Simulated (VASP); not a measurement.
A run of VASP 6.6.1:

INCAR

```
SYSTEM = Cu8CO8
PREC     = Accurate       ! precision mode
ENCUT    = 520            ! plane-wave cutoff, eV
EDIFF    = 1E-6           ! SCF threshold, eV
ISMEAR   = 0              ! smearing method
SIGMA    = 0.02           ! smearing width, eV
LREAL    = Auto         
LASPH    = .True.         ! aspherical terms in the spheres
NELM     = 150            ! most SCF steps
ALGO     = Normal         ! electronic algorithm
ISIF     = 2              ! what is computed and relaxed
LWAVE    = .False.        ! write WAVECAR
LCHARG   = .False.        ! write CHGCAR
ISPIN    = 2              ! spin polarisation
MAGMOM   = 0 0 0 0 0 0 0 0 0 0 0 0 0 0 0 0 1 ! initial moments
LORBIT   = 11             ! projections on sites
LMAXMIX  = 4              ! l up to which the mixer works
GGA      = PS             ! functional
NBANDS   = 88             ! bands
```

Contents of KPOINTS:

```
Automatic mesh
0
Gamma
  2 2 2
  0 0 0
```

Contents of POSCAR:

```
Cu8CO8
1.0
    4.6791000000     -3.4805000000      0.0000000000
    4.6791000000      3.4805000000      0.0000000000
   -0.7651990000      0.0000000000      5.0607770000
Cu O C
8 8 1
Direct
    0.0045909418      0.2293943467      0.0316319930
    0.2334267774      0.0024523893      0.5148030054
   -0.0133380614      0.7686105890     -0.0088643469
    0.2643151818      0.5057800452      0.5279185582
    0.4596164921      0.2587901766      0.0443778773
    0.7531696144     -0.0051574984      0.4756311580
    0.4899661439      0.7430021255     -0.0246026592
    0.7746432106      0.5157702687      0.4583532882
    0.2664181425      0.2278017556      0.3069924208
    0.2037425456      0.2573718463      0.7861088210
    0.2609319879      0.7378335726      0.2490093740
    0.1928317962      0.7993369762      0.7470638369
    0.7614009334      0.2210180606      0.2396415156
    0.7535000980      0.2970904590      0.7208132828
    0.7643975034      0.7332224181      0.2118699330
    0.7258026279      0.7903063374      0.7248036342
    0.5515771645      0.4100665315      0.7970895078
```

Potentials or basis: VASP PAW PBE potentials, release 64 (Cu, O, C).

Command:

```bash
$ cat potpaw_PBE.64/Cu/POTCAR potpaw_PBE.64/O/POTCAR potpaw_PBE.64/C/POTCAR > POTCAR
$ mpirun -np 1 vasp_std > vasp.out
```

Hardware: 1 thread of AMD EPYC 7R43 64-Core Processor (Zen 3) (shared host).

**Question.** Estimate the wall time of this run.

**Answer.** Wall time 16 min on 1 thread of AMD EPYC 7R43 64-Core Processor (Zen 3) (shared host), peak memory 0.39 GiB. Counts: scf iterations 23, k points 8.
